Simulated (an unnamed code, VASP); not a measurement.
## One calculation of Zr2B3, two programs

INCAR

```
ALGO = Normal
EDIFF = 1E-7
EDIFFG = -0.04
ENCUT = 600
GGA = PE
IBRION = 2
ISIF = 3
ISMEAR = 0
LASPH = T
LCHARG = F
LREAL = F
LWAVE = F
NELM = 100
NSW = 90
PREC = Accurate
SIGMA = 0.1
```

The input KPOINTS:

```
k-points
0
Gamma
  4 4 4
```

Contents of POSCAR:

```
Zr2B3
1.0
    3.9970270900      0.0000000000      0.0000000000
    0.0000000000      3.9970270900      0.0000000000
    0.0000000000      0.0000000000      3.9970270900
Zr B
2 3
Direct
    0.0000000000      0.0000000000      0.0000000000
    0.5000000000      0.5000000000      0.5000000000
    0.5000000000      0.0000000000      0.0000000000
    0.0000000000      0.5000000000      0.0000000000
    0.0000000000      0.0000000000      0.5000000000
```

Input for the unnamed code:

```yaml
crystal:
  lattice:
    - [3.99702709, 0.0, 0.0]
    - [0.0, 3.99702709, 0.0]
    - [0.0, 0.0, 3.99702709]
  atoms:
    - { symbol: Zr, position: [0.0, 0.0, 0.0] }
    - { symbol: Zr, position: [0.5, 0.5, 0.5] }
    - { symbol: B, position: [0.5, 0.0, 0.0] }
    - { symbol: B, position: [0.0, 0.5, 0.0] }
    - { symbol: B, position: [0.0, 0.0, 0.5] }
basis:
  ecutwfc: 420
kpoints:
  mp_grid: { grid: [4, 4, 4] }
hamiltonian:
  xc: pbe
scf:
  occupations: { method: gaussian, width: 0.1 }
  lower_state_search: "off"
output:
  forces: true
  stress: true
  eigenvalues: true
relax:
  adjacent_minimum: "off"
  f_tol: 0.04
  max_steps: 70
  cell: { stress_tol: 0.4 }
```

Alike in both runs: task relaxation of cell and atoms; functional PBE; k mesh 4 × 4 × 4; occupations gaussian, width 0.1 eV; no spin polarisation.

```csv
,VASP,unnamed code
version,VASP 6.6.1,unnamed code
potentials or method,"VASP PAW PBE potentials, release 64 (Zr_sv, B), cutoff 600 eV","scalar-relativistic, plane waves, PAW"
valence electrons in the cell,33,33
```

The unnamed code gave:

| Quantity | Value |
| --- | --- |
| gap on the k mesh at the Fermi level, each at its own relaxed structure (eV) | none |
| relaxed volume (Å³/atom) | 15.03 |
| relaxed cell length with the largest relative difference (Å) | 4.220 |

Question: Which values does VASP return?

Answer: gap on the k mesh at the Fermi level, each at its own relaxed structure (eV): none; relaxed volume (Å³/atom): 15.07; relaxed cell length with the largest relative difference (Å): 4.224.

A gap of «none» marks a metal or a gap that the smearing closes.

The k mesh is coarse, so the values compare programs but aren't converged. Noted on VASP's run: the volume moved by over 15 %.

How long it took:

|  | unnamed code | VASP |
| --- | --- | --- |
| wall time | 7.8 s | not given |
| run on | 1 thread | 1 core |
| processor | Intel Xeon at 2.7 GHz | Intel Xeon 6975P-C |
| launch command | `dft run input.yaml --threads 1 --pin off --max-ram 2560MiB --backend cpu --events-out ev --progress --plain --runs-dir out` | `mpirun -np 1 vasp_std > vasp.out` |

Each run was timed once on a host shared with other jobs, which can slow it. The unnamed code's time covers its whole relaxation, of 5 steps. The unnamed code was a development build.
